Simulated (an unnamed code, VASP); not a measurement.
Al12HO in VASP and in the unnamed code

File INCAR:

```
PREC = Accurate ; ENCUT = 520
EDIFF = 1E-7 ; ISMEAR = 0
SIGMA = 0.1 ; LREAL = F
LASPH = T ; NELM = 150
ALGO = Normal ; ISIF = 2
LWAVE = F ; LCHARG = F
ISPIN = 2 ; MAGMOM = 0 0 0 0 0 0 0 0 0 0 0 0 1 0
LORBIT = 11 ; LDIPOL = T
IDIPOL = 3 ; DIPOL = 0.5 0.5 0.291
GGA = PE ; NBANDS = 38
```

The input KPOINTS:

```
Automatic mesh
0
Gamma
  5 5 1
```

The input POSCAR:

```
Al12HO
1.0
    5.7143028096      0.0000000000      0.0000000000
    0.0000000000      5.7143028096      0.0000000000
    0.0000000000      0.0000000000     22.1750227687
Al O H
12 1 1
Direct
    0.2500000000      0.2500000000      0.1803831293
    0.2500000000      0.7500000000      0.1803831293
    0.7500000000      0.2500000000      0.1803831293
    0.7500000000      0.7500000000      0.1803831293
    0.0000000000      0.0000000000      0.2744094920
    0.0000000000      0.5000000000      0.2744094920
    0.5000000000      0.0000000000      0.2744094920
    0.5000000000      0.5000000000      0.2744094920
    0.2500000000      0.2500000000      0.3686590473
    0.2500000000      0.7500000000      0.3686590473
    0.7500000000      0.2500000000      0.3686590473
    0.7500000000      0.7500000000      0.3686590473
    0.5000000000      0.5000000000      0.3776782038
    0.6071648556      0.6071648556      0.4002260950
```

Input for the unnamed code:

```yaml
crystal:
  lattice:
    - [5.7143028096, 0.0, 0.0]
    - [0.0, 5.7143028096, 0.0]
    - [0.0, 0.0, 22.1750227687]
  atoms:
    - { symbol: Al, position: [0.25, 0.25, 0.1803831293] }
    - { symbol: Al, position: [0.25, 0.75, 0.1803831293] }
    - { symbol: Al, position: [0.75, 0.25, 0.1803831293] }
    - { symbol: Al, position: [0.75, 0.75, 0.1803831293] }
    - { symbol: Al, position: [0.0, 0.0, 0.274409492] }
    - { symbol: Al, position: [0.0, 0.5, 0.274409492] }
    - { symbol: Al, position: [0.5, 0.0, 0.274409492] }
    - { symbol: Al, position: [0.5, 0.5, 0.274409492] }
    - { symbol: Al, position: [0.25, 0.25, 0.3686590473] }
    - { symbol: Al, position: [0.25, 0.75, 0.3686590473] }
    - { symbol: Al, position: [0.75, 0.25, 0.3686590473] }
    - { symbol: Al, position: [0.75, 0.75, 0.3686590473] }
    - { symbol: O, position: [0.5, 0.5, 0.3776782038], spin: 1.0 }
    - { symbol: H, position: [0.6071648556, 0.6071648556, 0.400226095] }
basis:
  ecutwfc: 420
kpoints:
  mp_grid: { grid: [5, 5, 1] }
hamiltonian:
  xc: pbe
scf:
  occupations: { method: gaussian, width: 0.1 }
output:
  forces: true
  eigenvalues: true
  populations: true
  write_density: true
  write_potential: true
  elf: true
  volumetric_format: npy
magnetization:
  spin_polarized: true
efield:
  axis: 3
  dipole_correction: true
  ramp_width: 0.04
```

Alike in both runs: task single point; functional PBE; k mesh 5 × 5 × 1; occupations gaussian, width 0.1 eV; collinear spin.

|  | VASP | unnamed code |
| --- | --- | --- |
| version | VASP 6.6.1 | unnamed code |
| potentials or method | VASP PAW PBE potentials, release 64 (Al, O, H) | scalar-relativistic, plane waves, PAW |
| plane-wave cutoff (eV) | 520 | 420 |
| valence electrons in the cell | 43 | 43 |

```tsv
	VASP	unnamed code	unnamed code less VASP
gap on the k mesh at the Fermi level (eV)	none	none	-
rms of the force components (eV/Å)	2.007	2.000	-0.0064
net moment per atom (μB)	0.00	0.00	0.000
```

Atom by atom the forces differ by 0.037 eV/Å (rms over components). A gap of «none» marks a metal or a gap that the smearing closes. With one functional, cell and mesh, what is left measures potentials, basis and numerics. The unnamed code's warnings: seeded moment not kept.

Run times:

- unnamed code: 8 s of wall time on 4 threads of an AMD EPYC 9R45 (Zen 5), started by `dft run input.yaml --threads 4 --pin off --max-ram 12288MiB --backend cpu --events-out ev --progress --plain --runs-dir out`.

Each time is that of a single run on a shared host, so it is rough. A time includes anything else that the run computed. The unnamed code was a development build. These times show the scale of the cost.
